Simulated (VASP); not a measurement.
# TePb (Fm-3m) in VASP: elastic constants with PBEsol

Aim: the elastic constants of TePb with PBEsol.

Everything below comes from runs of VASP 6.6.1. Logs are shortened: lines on timing, memory, paths and dates and some standing lists are left out, and cuts for length are marked.

## 1. The cell of the first run

It takes space group Fm-3m (No. 225, cubic). Conventional cell: a = 6.462 Å, b = 6.462 Å, c = 6.462 Å, α = 90.00°, β = 90.00°, γ = 90.00°. Within 4.3 Å of Te (site symmetry m-3m) lie 6 Pb at 3.23 Å. Within 4.3 Å of Pb (site symmetry m-3m) lie 6 Te at 3.23 Å.

## 2. Elastic constants, PBEsol

INCAR

```
SYSTEM = TePb
PREC     = Accurate       ! precision mode
ENCUT    = 600            ! plane-wave cutoff, eV
EDIFF    = 1E-8           ! SCF threshold, eV
ISMEAR   = 0              ! smearing method
SIGMA    = 0.01           ! smearing width, eV
LREAL    = .False.        ! projectors in reciprocal space
LASPH    = .True.         ! aspherical terms in the spheres
NELM     = 80             ! most SCF steps
ALGO     = Normal         ! electronic algorithm
ISIF     = 3              ! what is computed and relaxed
LWAVE    = .False.        ! write WAVECAR
LCHARG   = .True.         ! write CHGCAR
GGA      = PS             ! functional
NBANDS   = 17             ! bands
IBRION   = 6              ! ionic algorithm
NFREE    = 2            
POTIM    = 0.015          ! step
NSW      = 1              ! ionic steps
```

KPOINTS

```
regular mesh
0
Gamma
  6 6 6
  0 0 0
```

POSCAR

```
TePb
1.0
    0.0000000000      3.2310000000      3.2310000000
    3.2310000000      0.0000000000      3.2310000000
    3.2310000000      3.2310000000      0.0000000000
Te Pb
1 1
Direct
    0.5000000000      0.5000000000      0.5000000000
    0.0000000000      0.0000000000      0.0000000000
```

Potentials or basis: VASP PAW PBE potentials, release 64 (Te, Pb_d).

The run is started by

```console
cat potpaw_PBE.64/Te/POTCAR potpaw_PBE.64/Pb_d/POTCAR > POTCAR
mpirun -np 1 vasp_std > vasp.out
```

OUTCAR:

```text
SYSTEM = TePb
   PREC = Accurate
   ENCUT = 600
   EDIFF = 1E-8
   ISMEAR = 0
   LREAL = .False.
   LASPH = .True.
   NELM = 80
   ISIF = 3
   GGA = PS
   IBRION = 6
   NFREE = 2
   POTIM = 0.015
   NSW = 1

 ion  position               nearest neighbor table
   1  0.500  0.500  0.500-   2 3.23   2 3.23   2 3.23   2 3.23   2 3.23   2 3.23
   2  0.000  0.000  0.000-   1 3.23   1 3.23   1 3.23   1 3.23   1 3.23   1 3.23

  LATTYP: Found a face centered cubic cell.
 ALAT       =     6.4620000000

  Lattice vectors:

 A1 = (   0.0000000000,   3.2310000000,   3.2310000000)
 A2 = (   3.2310000000,   0.0000000000,   3.2310000000)
 A3 = (   3.2310000000,   3.2310000000,   0.0000000000)

Analysis of symmetry for initial positions (statically):
=====================================================================
 Subroutine PRICEL returns:
 Original cell was already a primitive cell.

 Routine SETGRP: Setting up the symmetry group for a
 face centered cubic supercell.

 Subroutine GETGRP returns: Found 48 space group operations
 (whereof 48 operations were pure point group operations)
 out of a pool of 48 trial point group operations.

The static configuration has the point symmetry O_h .

Analysis of symmetry for dynamics (positions and initial velocities):
=====================================================================
 Subroutine PRICEL returns:
 Original cell was already a primitive cell.

 Routine SETGRP: Setting up the symmetry group for a
 face centered cubic supercell.

 Subroutine GETGRP returns: Found 48 space group operations
 (whereof 48 operations were pure point group operations)
 out of a pool of 48 trial point group operations.

The dynamic configuration has the point symmetry O_h .

 Subroutine INISYM returns: Found 48 space group operations
 (whereof 48 operations are pure point group operations),
 and found     1 'primitive' translations

----------------------------------------------------------------------------------------

                                     Primitive cell

  volume of cell :      67.4592

  direct lattice vectors                    reciprocal lattice vectors
     0.000000000  3.231000000  3.231000000    -0.154750851  0.154750851  0.154750851
     3.231000000  0.000000000  3.231000000     0.154750851 -0.154750851  0.154750851
     3.231000000  3.231000000  0.000000000     0.154750851  0.154750851 -0.154750851

  length of vectors
     4.569324020  4.569324020  4.569324020     0.268036337  0.268036337  0.268036337

  position of ions in fractional coordinates (direct lattice)
     0.500000000  0.500000000  0.500000000
     0.000000000  0.000000000  0.000000000

  ion indices of the primitive-cell ions
   primitive index   ion index
                 1           1
                 2           2

----------------------------------------------------------------------------------------

 KPOINTS: regular mesh

Automatic generation of k-mesh.
 Grid dimensions read from file:
 generate k-points for:    6    6    6

 Generating k-lattice:

  Cartesian coordinates                     Fractional coordinates (reciprocal lattice)
    -0.025791809  0.025791809  0.025791809     0.166666667  0.000000000  0.000000000
     0.025791809 -0.025791809  0.025791809     0.000000000  0.166666667  0.000000000
     0.025791809  0.025791809 -0.025791809     0.000000000  0.000000000  0.166666667

  Length of vectors
     0.044672723  0.044672723  0.044672723

  Shift w.r.t. Gamma in fractional coordinates (k-lattice)
     0.000000000  0.000000000  0.000000000

 Subroutine IBZKPT returns following result:
 ===========================================

 Found     16 irreducible k-points:

 Following reciprocal coordinates:
            Coordinates               Weight
[... 46 lines left out ...]
   NUPDOWN=      -1.0000    fix difference up-down
   EMIN   =  10.00;   EMAX   =-10.00  energy-range for DOS
   EFERMI =   0.00;   METHOD = LEGACY
   ISMEAR =     0;   SIGMA  =   0.01  broadening in eV -4-tet -1-fermi 0-gaus
   EFERMI_NEDOS =   21; number of points for ismear=-14 and -15
   IALGO  =     38    algorithm
   IMIX   =      4    mixing-type and parameters
     AMIX     =   0.40;   BMIX     =  1.00
     AMIX_MAG =   1.60;   BMIX_MAG =  1.00
  volume/ion in A,a.u.               =      33.73       227.62
  Fermi-wavevector in a.u.,A,eV,Ry     =   1.091619  2.062861 16.213147  1.191633
  Thomas-Fermi vector in A             =   2.227868
   LORBIT       =      0    0 simple, 1 ext, 2 COOP (PROOUT), +10 PAW based schemes
   GGA     = PS    functional components
   LHFCALC =     F    Hartree Fock is set to
   AEXX    =    0.0000 exact exchange contribution
   IVDW    =     0    specifies the selected vdW correction
   LEPSILON=     F    determine dielectric tensor
   LRPA    =     F    only Hartree local field effects (RPA)
 finite differences with symmetry
 non-spin polarized calculation
 Gauss-broadening in eV      SIGMA  =   0.01
  energy-cutoff  :      600.00
  volume of cell :       67.46
 maximum number of plane-waves:      2285
 NGX is ok and might be reduce to    40
   NGX = 19   NGY = 19   NGZ = 19

--------------------------------------- Ionic step        1  -------------------------------------------

 number of electron      19.9999998 magnetization

 Free energy of the ion-electron system (eV)
  ---------------------------------------------------
  ext. energy  EPLUGINS =         0.00000000
  ---------------------------------------------------
  free energy    TOTEN  =        -8.25955093 eV

  energy without entropy =       -8.25955093  energy(sigma->0) =       -8.25955093

------------------------ aborting loop because EDIFF is reached ----------------------------------------

  FORCE on cell =-STRESS in cart. coord.  units (eV):
  Direction    XX          YY          ZZ          XY          YZ          ZX
  --------------------------------------------------------------------------------------
  -------------------------------------------------------------------------------------
  Total       -0.1576907     -0.1576907     -0.1576907     -0.0000000      0.0000000      0.0000000
  in kB       -3.7452070     -3.7452070     -3.7452070     -0.0000000      0.0000000      0.0000000
  external PRESSURE =      -3.7452070 kB  Pullay stress =       0.0000000 kB
[... 89 lines left out ...]
  FREE ENERGIE OF THE ION-ELECTRON SYSTEM (eV)
  ---------------------------------------------------
  free  energy   TOTEN  =        -8.2557844330 eV

  energy  without entropy=       -8.2557844330  energy(sigma->0) =       -8.25578443

[... ionic steps 4 to 14 ...]

--------------------------------------- Ionic step       15  -------------------------------------------

 number of electron      19.9999998 magnetization

------------------------ aborting loop because EDIFF is reached ----------------------------------------
[... 67 lines left out ...]
--------------------------------------- Ionic step       17  -------------------------------------------

 number of electron      19.9999999 magnetization

 Free energy of the ion-electron system (eV)
  ---------------------------------------------------
  ext. energy  EPLUGINS =         0.00000000
  ---------------------------------------------------
  free energy    TOTEN  =        -8.25952356 eV

  energy without entropy =       -8.25952356  energy(sigma->0) =       -8.25952356

 E-fermi :   5.5064     XC(G=0):  -9.4707

 val. band max:        5.4578606558   @ k =   0.5000   0.0000   0.0000
 cond. band min:       6.1276869748   @ k =   0.5000   0.0000   0.0000
 fundamental gap:      0.6698263189
 Fermi energy:         5.5063906481

 k-point     1 :       0.0000    0.0000    0.0000
  band No.  band energies     occupation
      1     -11.1704      2.00000
      2     -11.1704      2.00000
      3     -11.1594      2.00000
      4     -11.1594      2.00000
      5     -11.1594      2.00000
      6      -6.5739      2.00000
[... 457 lines left out ...]
      4     -11.1445      2.00000
      5     -11.1391      2.00000
      6      -4.8353      2.00000
[... 9 lines left out ...]
     16      13.7937      0.00000
     17      15.7618      0.00000

 [... further k-points ...]
[... 5 lines left out ...]
  --------------------------------------------------------------------------------------
  -------------------------------------------------------------------------------------
  Total       -0.1545012     -0.1579772     -0.1579772     -0.0000000      0.0000000      0.0000000
  in kB       -3.6694542     -3.7520108     -3.7520108     -0.0000000      0.0000000      0.0000000
  external PRESSURE =      -3.7244919 kB  Pullay stress =       0.0000000 kB
[... 17 lines left out ...]
  FREE ENERGIE OF THE ION-ELECTRON SYSTEM (eV)
  ---------------------------------------------------
  free  energy   TOTEN  =        -8.2595235586 eV

  energy  without entropy=       -8.2595235586  energy(sigma->0) =       -8.25952356

 INTERNAL STRAIN TENSORS FROM STRAINED CELLS
 ============================================

 INTERNAL STRAIN TENSOR FOR ION    1 for displacements in x,y,z  (eV/Angst):
          X           Y           Z          XY          YZ          ZX
  --------------------------------------------------------------------------------
  x    -0.00000    -0.00000    -0.00000    -0.00000    -0.00000     0.00000
  y    -0.00000     0.00000     0.00000    -0.00000     0.00000     0.00000
  z     0.00000     0.00000    -0.00000    -0.00000     0.00000     0.00000

 INTERNAL STRAIN TENSORS FROM DISPLACED ATOMS
 ============================================

 INTERNAL STRAIN TENSOR FOR ION    1 for displacements in x,y,z  (eV/Angst):
          X           Y           Z          XY          YZ          ZX
  --------------------------------------------------------------------------------
  x     0.00000     0.00000     0.00000     0.00000     0.00000     0.00000
  y     0.00000     0.00000     0.00000     0.00000     0.00000     0.00000
  z     0.00000     0.00000     0.00000     0.00000     0.00000     0.00000

 INTERNAL STRAIN TENSOR FOR ION    2 for displacements in x,y,z  (eV/Angst):
          X           Y           Z          XY          YZ          ZX
  --------------------------------------------------------------------------------
  x     0.00000     0.00000     0.00000     0.00000     0.00000     0.00000
  y     0.00000     0.00000     0.00000     0.00000     0.00000     0.00000
  z     0.00000     0.00000     0.00000     0.00000     0.00000     0.00000

 Eigenvectors and eigenvalues of the dynamical matrix
 ----------------------------------------------------

   1 f  =    0.888031 THz     5.579661 2PiTHz   29.621513 cm-1     3.672598 meV
             X         Y         Z           dx          dy          dz
      3.231000  3.231000  3.231000     0.309845    0.724926    0.000000
      0.000000  0.000000  0.000000    -0.241789   -0.565700    0.000000
[... 21 lines left out ...]
   6 f/i=    0.002420 THz     0.015204 2PiTHz    0.080716 cm-1     0.010008 meV
             X         Y         Z           dx          dy          dz
      3.231000  3.231000  3.231000    -0.024411   -0.610983   -0.067687
      0.000000  0.000000  0.000000    -0.031282   -0.782956   -0.086739

--------------------------------------------------------------------------------------------------------

 ELASTIC MODULI CONTR FROM IONIC RELAXATION (kBar)
 Direction    XX          YY          ZZ          XY          YZ          ZX
 --------------------------------------------------------------------------------
 XX           0.0000      0.0000      0.0000      0.0000      0.0000      0.0000
 YY           0.0000      0.0000      0.0000      0.0000      0.0000      0.0000
 ZZ           0.0000      0.0000      0.0000      0.0000      0.0000      0.0000
 XY           0.0000      0.0000      0.0000      0.0000      0.0000      0.0000
 YZ           0.0000      0.0000      0.0000      0.0000      0.0000      0.0000
 ZX           0.0000      0.0000      0.0000      0.0000      0.0000      0.0000
 --------------------------------------------------------------------------------

 TOTAL ELASTIC MODULI (kBar)
 Direction    XX          YY          ZZ          XY          YZ          ZX
 --------------------------------------------------------------------------------
 XX        1218.7282     52.2814     52.2814     -0.0000      0.0000     -0.0000
 YY          52.2814   1218.7282     52.2814     -0.0000     -0.0000      0.0000
 ZZ          52.2814     52.2814   1218.7282      0.0000     -0.0000      0.0000
 XY          -0.0000     -0.0000      0.0000    148.7714      0.0000      0.0000
 YZ           0.0000     -0.0000     -0.0000      0.0000    148.7714      0.0000
 ZX          -0.0000      0.0000      0.0000      0.0000      0.0000    148.7714
 --------------------------------------------------------------------------------
```

It took 25 min on 1 thread of AMD EPYC 7R13, shared host; peak memory 0.35 GiB.

What came out:

```
Elastic constants C11, C12, C44                         : 121, 5, 15 GPa
Voigt bulk modulus                                      : 44 GPa
Highest phonon frequency at Γ, LO-TO splitting left out : 30 cm⁻¹
```

Phonon frequencies in cm⁻¹ (negative: imaginary):
```
              q point     frequencies
(0.000, 0.000, 0.000)  0 0 0 30 30 30
```

Elastic tensor in Voigt notation (GPa, in the Cartesian axes of the cell as first typed):
```
121   5   5   0   0   0
  5 121   5   0   0   0
  5   5 121   0   0   0
  0   0   0  15   0   0
  0   0   0   0  15   0
  0   0   0   0   0  15
```

Clamped-ion elastic tensor (GPa):
```
121   5   5   0   0   0
  5 121   5   0   0   0
  5   5 121   0   0   0
  0   0   0  15   0   0
  0   0   0   0  15   0
  0   0   0   0   0  15
```

Note on the elastic constants: the cell is under a tension of 0.37 GPa (a pressure of −0.37 GPa), the mean of the first three numbers on OUTCAR's first "in kB" line. By the convention of its IBRION = 6 tables, VASP leaves the pressure out of the nine constants of the upper-left block (C11, C12, …, C33). The slopes of stress against strain, which give the moduli and decide stability, include it. So 0.37 GPa was taken from those nine, and the others, such as C44, are unchanged. That makes C11 121 GPa in place of 122. The table in the OUTCAR excerpt is as VASP printed it.

Caveat: the PAW data sets were made with another functional, which shifts forces and pressure a little; spin-orbit coupling is left out, which moves the levels of the heavy elements.
